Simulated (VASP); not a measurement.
# PtS2 in VASP: further runs

PtS2 is run at these levels: PBE+D3(BJ); tasks: single point.

Everything below comes from runs of VASP 6.6.1. Logs are shortened: lines on timing, memory, paths and dates and some standing lists are left out, and cuts for length are marked.

**1. The cell of the first run**

The cell holds a slab with vacuum, 6 atoms: a = 3.541 Å, b = 3.541 Å, c = 22.468 Å, α = 90.00°, β = 90.00°, γ = 120.00°.

**2. Single point, PBE+D3(BJ) (layers slid over each other)**

Input file INCAR:

```
SYSTEM = PtS2
  ALGO = Normal
  DIPOL = 0.5 0.5 0.376
  EDIFF = 1E-6
  ENCUT = 400
  GGA = PE
  GGA_COMPAT = .False.
  IDIPOL = 3
  ISIF = 2
  ISMEAR = 0
  IVDW = 12
  LASPH = .True.
  LCHARG = .True.
  LDIPOL = .True.
  LELF = .True.
  LREAL = .False.
  LVACPOTAV = .True.
  LVHAR = .True.
  LWAVE = .False.
  NBANDS = 31
  NELM = 120
  NELMDL = -8
  PREC = Accurate
  SIGMA = 0.05
```

Input file KPOINTS:

```
k-points
0
Gamma
  9 9 1
  0 0 0
```

Input file POSCAR:

```
PtS2
1.0
    3.5412330581      0.0000000000      0.0000000000
   -1.7706165290      3.0667977890      0.0000000000
    0.0000000000      0.0000000000     22.4677902592
Pt S
2 4
Direct
    0.0000000000      0.0000000000      0.2555635200
    0.3333333333     -0.3333333333      0.4969711113
    0.3333333333      0.6666666667      0.3108403207
    0.6666666667      0.3333333333      0.2002867193
    0.6666666667      0.3333333333      0.5522479121
    1.0000000000      0.0000000000      0.4416943106
```

Potentials or basis: VASP PAW PBE potentials, release 64 (Pt, S).

Started as:

```console
> cat potpaw_PBE.64/Pt/POTCAR potpaw_PBE.64/S/POTCAR > POTCAR
> mpirun -np 1 vasp_std > vasp.out
```

OUTCAR:

```text
SYSTEM = PtS2
   EDIFF = 1E-6
   ENCUT = 400
   GGA = PE
   ISIF = 2
   ISMEAR = 0
   IVDW = 12
   LASPH = .True.
   LREAL = .False.
   NELM = 120
   NELMDL = -8
   PREC = Accurate
 IVDW          = 12

 ion  position               nearest neighbor table
   1  0.000  0.000  0.256-   3 2.39   4 2.39   3 2.39   4 2.39   4 2.39   3 2.39
   2  0.333  0.667  0.497-   6 2.39   6 2.39   6 2.39   5 2.39   5 2.39   5 2.39
   3  0.333  0.667  0.311-   1 2.39   1 2.39   1 2.39
   4  0.667  0.333  0.200-   1 2.39   1 2.39   1 2.39
   5  0.667  0.333  0.552-   2 2.39   2 2.39   2 2.39
   6  0.000  0.000  0.442-   2 2.39   2 2.39   2 2.39

  LATTYP: Found a hexagonal cell.
 ALAT       =     3.5412330581
 C/A-ratio  =     6.3446234378

  Lattice vectors:

 A1 = (   3.5412330581,   0.0000000000,   0.0000000000)
 A2 = (  -1.7706165290,   3.0667977890,   0.0000000000)
 A3 = (   0.0000000000,   0.0000000000,  22.4677902592)

Analysis of symmetry for initial positions (statically):
=====================================================================
 Subroutine PRICEL returns:
 Original cell was already a primitive cell.

 Routine SETGRP: Setting up the symmetry group for a
 hexagonal supercell.

 Subroutine GETGRP returns: Found 12 space group operations
 (whereof  6 operations were pure point group operations)
 out of a pool of 24 trial point group operations.

The static configuration has the point symmetry C_3v.
 The point group associated with its full space group is D_3d.

Analysis of symmetry for dynamics (positions and initial velocities):
=====================================================================
 Subroutine PRICEL returns:
 Original cell was already a primitive cell.

 Routine SETGRP: Setting up the symmetry group for a
 hexagonal supercell.

 Subroutine GETGRP returns: Found 12 space group operations
 (whereof  6 operations were pure point group operations)
 out of a pool of 24 trial point group operations.

The dynamic configuration has the point symmetry C_3v.
 The point group associated with its full space group is D_3d.

 Subroutine INISYM returns: Found 12 space group operations
 (whereof  6 operations are pure point group operations),
 and found     1 'primitive' translations

----------------------------------------------------------------------------------------

                                     Primitive cell

  volume of cell :     244.0057

  direct lattice vectors                    reciprocal lattice vectors
     3.541233058  0.000000000  0.000000000     0.282387514  0.163036507  0.000000000
[... 90 lines left out ...]
   TEBEG  =    0.0;   TEEND  =   0.0 temperature during run
   PSTRESS=    0.0 pullay stress
   NELECT =      44.0000    total number of electrons
   NUPDOWN=      -1.0000    fix difference up-down
   EMIN   =  10.00;   EMAX   =-10.00  energy-range for DOS
   EFERMI =   0.00;   METHOD = LEGACY
   ISMEAR =     0;   SIGMA  =   0.05  broadening in eV -4-tet -1-fermi 0-gaus
   EFERMI_NEDOS =   21; number of points for ismear=-14 and -15
   IALGO  =     38    algorithm
   IMIX   =      4    mixing-type and parameters
     AMIX     =   0.40;   BMIX     =  1.00
     AMIX_MAG =   1.60;   BMIX_MAG =  1.00
  volume/ion in A,a.u.               =      40.67       274.44
  Fermi-wavevector in a.u.,A,eV,Ry     =   0.924895  1.747798 11.638840  0.855431
  Thomas-Fermi vector in A             =   2.050690
   LORBIT       =      0    0 simple, 1 ext, 2 COOP (PROOUT), +10 PAW based schemes
   GGA     = PE    functional components
   LHFCALC =     F    Hartree Fock is set to
   AEXX    =    0.0000 exact exchange contribution
   IVDW    =    12    specifies the selected vdW correction
   LEPSILON=     F    determine dielectric tensor
   LRPA    =     F    only Hartree local field effects (RPA)
 non-spin polarized calculation
 Gauss-broadening in eV      SIGMA  =   0.05
  energy-cutoff  :      400.00
  volume of cell :      244.01
 maximum number of plane-waves:      4458
 NGX is ok and might be reduce to    24
   NGX = 11   NGY = 11   NGZ = 73

 number of electron      43.9999985 magnetization

 dipolmoment           0.000000      0.000000     -0.000020 electrons x Angstroem

 Free energy of the ion-electron system (eV)
  ---------------------------------------------------
  ext. energy  EPLUGINS =         0.00000000
  ---------------------------------------------------
  free energy    TOTEN  =       -30.85314784 eV

  energy without entropy =      -30.85314784  energy(sigma->0) =      -30.85314784

 E-fermi :  -0.1625     XC(G=0):  -5.4014

 val. band max:       -0.4546809177   @ k =   0.1111   0.0000   0.0000
 cond. band min:       0.8361685170   @ k =   0.2222   0.2222   0.0000
 fundamental gap:      1.2908494347
 Fermi energy:        -0.1625124387

 k-point     1 :       0.0000    0.0000    0.0000
  band No.  band energies     occupation
      1     -14.9582      2.00000
      2     -14.8467      2.00000
      3     -12.8234      2.00000
      4     -12.5852      2.00000
      5      -6.4052      2.00000
      6      -6.3968      2.00000
[... 397 lines left out ...]
     30       8.0439      0.00000
     31       8.0440      0.00000

------------------------ aborting loop because EDIFF is reached ----------------------------------------

 Edisp (eV)   -1.98818

 E8    (eV) :    -0.8240

  FORCE on cell =-STRESS in cart. coord.  units (eV):
  Direction    XX          YY          ZZ          XY          YZ          ZX
  --------------------------------------------------------------------------------------
  -------------------------------------------------------------------------------------
  Total      -0.42188    -0.42188    -0.45363    -0.00000     0.00000    -0.00000
  in kB      -2.77014    -2.77014    -2.97857    -0.00000     0.00000    -0.00000
  external pressure =       -2.84 kB  Pullay stress =        0.00 kB

 VOLUME and BASIS-vectors are now :
 -----------------------------------------------------------------------------
  energy-cutoff  :      400.00
  volume of cell :      244.01
      direct lattice vectors                 reciprocal lattice vectors
     3.541233058  0.000000000  0.000000000     0.282387514  0.163036507  0.000000000
    -1.770616529  3.066797789  0.000000000     0.000000000  0.326073015  0.000000000
     0.000000000  0.000000000 22.467790259     0.000000000  0.000000000  0.044508160

 POSITION                                       TOTAL-FORCE (eV/Angst)
 -----------------------------------------------------------------------------------
      0.00000      0.00000      5.74195         0.000000     -0.000000      0.074697
     -0.00000      2.04453     11.16584        -0.000000      0.000000     -0.074697
     -0.00000      2.04453      6.98390        -0.000000      0.000000     -0.078673
      1.77062      1.02227      4.50000        -0.000000     -0.000000      0.030776
      1.77062      1.02227     12.40779         0.000000     -0.000000     -0.030776
      0.00000      0.00000      9.92390         0.000000     -0.000000      0.078673
 -----------------------------------------------------------------------------------
    total drift:                               -0.000000      0.000000     -0.000686

  FREE ENERGIE OF THE ION-ELECTRON SYSTEM (eV)
  ---------------------------------------------------
  free  energy   TOTEN  =       -32.8413289104 eV

  energy  without entropy=      -32.8413289104  energy(sigma->0) =      -32.84132891

 vacuum level on the upper side and lower side of the slab         5.488         5.488
```

stdout:

```text
POSCAR found type information on POSCAR PtS
 POSCAR found :  2 types and       6 ions
 scaLAPACK will be used
 LDA part: xc-table for (Slater+PW92), standard interpolation
 POSCAR, INCAR and KPOINTS ok, starting setup
 FFT: planning ... GRIDC
 FFT: planning ... GRID_SOFT
 FFT: planning ... GRID
 WAVECAR not read
 entering main loop
 -----------------------------------------------------------------------------
|                                                                             |
|           W    W    AA    RRRRR   N    N  II  N    N   GGGG   !!!           |
|           W    W   A  A   R    R  NN   N  II  NN   N  G    G  !!!           |
|           W    W  A    A  R    R  N N  N  II  N N  N  G       !!!           |
|           W WW W  AAAAAA  RRRRR   N  N N  II  N  N N  G  GGG   !            |
|           WW  WW  A    A  R   R   N   NN  II  N   NN  G    G                |
|           W    W  A    A  R    R  N    N  II  N    N   GGGG   !!!           |
|                                                                             |
|     Did not find any points to average over, which means that no vacuum     |
|     field-free region was found. Please increase the size of  your cell     |
|     in the dimension of the dipole correction to obtain accurate            |
|     workfunction values.                                                    |
|                                                                             |
 -----------------------------------------------------------------------------
```

Wall time 2 min (1 thread of Intel Xeon 8481C, shared host); peak memory 0.29 GiB.

What came out:

```
Free energy                : -32.8413 eV
Largest force              : 0.079 eV/Å
Band gap on the k mesh     : 1.29 eV (least direct gap 1.49 eV)
Dispersion energy per atom : -0.331 eV
```

Forces in eV/Å, atoms in the order of the input:
```
Pt   0.000  0.000  0.075
Pt   0.000  0.000 -0.075
S    0.000  0.000 -0.079
S    0.000  0.000  0.031
S    0.000  0.000 -0.031
S    0.000  0.000  0.079
```

Caveat: the cell differs from its parent crystal (layers slid over each other); spin-orbit coupling is left out, which moves the levels of the heavy elements.

**3. Single point, PBE+D3(BJ) (layers slid over each other)**

Input file INCAR:

```
PREC     = Accurate       # precision mode
ENCUT    = 400            # plane-wave cutoff, eV
EDIFF    = 1E-6           # SCF threshold, eV
ISMEAR   = 0              # smearing method
SIGMA    = 0.05           # smearing width, eV
LREAL    = F              # projectors in reciprocal space
LASPH    = T              # aspherical terms in the spheres
NELM     = 120            # most SCF steps
ALGO     = Normal         # electronic algorithm
ISIF     = 2              # what is computed and relaxed
LWAVE    = F              # write WAVECAR
LCHARG   = F              # write CHGCAR
LDIPOL   = T            
IDIPOL   = 3            
DIPOL    = 0.5 0.5 0.403
GGA      = PE             # functional
IVDW     = 12             # dispersion correction
NBANDS   = 31             # bands
GGA_COMPAT= F            
NELMDL   = -8
```

Input file KPOINTS:

```
regular mesh
0
Gamma
  9 9 1
```

Input file POSCAR:

```
PtS2
1.0
    3.5412330581      0.0000000000      0.0000000000
   -1.7706165290      3.0667977890      0.0000000000
    0.0000000000      0.0000000000     22.4677902592
Pt S
2 4
Direct
    0.0000000000      0.0000000000      0.2555635200
    0.3333333333     -0.3333333333      0.5503809031
    0.3333333333      0.6666666667      0.3108403207
    0.6666666667      0.3333333333      0.2002867193
    0.6666666667      0.3333333333      0.6056577039
    1.0000000000      0.0000000000      0.4951041024
```

Potentials or basis: VASP PAW PBE potentials, release 64 (Pt, S).

Started as:

```console
> cat potpaw_PBE.64/Pt/POTCAR potpaw_PBE.64/S/POTCAR > POTCAR
> mpirun -np 1 vasp_std > vasp.out
```

Wall time 3.1 min (1 thread of Intel Xeon 8481C, shared host); peak memory 0.29 GiB.

The run converged. Its results:

```
Free energy                : -32.7098 eV
Largest force              : 0.044 eV/Å
Band gap on the k mesh     : 1.69 eV (least direct gap 1.77 eV)
Dispersion energy per atom : -0.300 eV
```

Forces in eV/Å, atoms in the order of the input:
```
Pt   0.000  0.000  0.039
Pt   0.000  0.000 -0.039
S    0.000  0.000  0.019
S    0.000  0.000  0.044
S    0.000  0.000 -0.044
S    0.000  0.000 -0.019
```

Levels at points of the mesh, in eV from the valence-band top:
```csv
k point,band 20,band 21,band 22,band 23,band 24,band 25
"(0.00, 0.00, 0.00)",-0.29,-0.29,-0.29,3.18,3.18,3.19
```

Caveat: the cell differs from its parent crystal (layers slid over each other); spin-orbit coupling is left out, which moves the levels of the heavy elements.

[end of part 1 of 2]
